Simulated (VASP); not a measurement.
A run of VASP 6.6.1 is set up as follows.

Contents of INCAR:

```
  PREC = Accurate
  ENCUT = 590
  EDIFF = 1E-8
  ISMEAR = -1
  SIGMA = 0.1
  LREAL = F
  LASPH = T
  NELM = 120
  ALGO = Normal
  ISIF = 2
  LWAVE = F
  LCHARG = F
  GGA = PS
  NBANDS = 18
  IBRION = 8
  NSW = 1
  GGA_COMPAT = F
  KPAR = 8
```

File KPOINTS:

```
regular mesh
0
Gamma
  14 14 14
```

POSCAR

```
CuPt
1.0
    1.3506573372      0.7798023772      4.2404861567
   -1.3506573372      0.7798023772      4.2404861567
    0.0000000000     -1.5596047545      4.2404861567
Cu Pt
1 1
Direct
    0.0000000000      0.0000000000      0.0000000000
    0.5000000000      0.5000000000      0.5000000000
```

Potentials or basis: VASP PAW PBE potentials, release 64 (Cu, Pt).

Command:

```sh
$ cat potpaw_PBE.64/Cu/POTCAR potpaw_PBE.64/Pt/POTCAR > POTCAR
$ mpirun -np 8 vasp_std > vasp.out
```

(1) Predict the highest phonon frequency at Γ.

Answers

(1) 246 cm⁻¹.

Run time: the PBEsol phonon run behind this took 12 min of wall time on 8 MPI ranks of Intel Xeon Platinum 8259CL (Skylake/Cascade Lake). The host was shared with other jobs, which can slow a run.
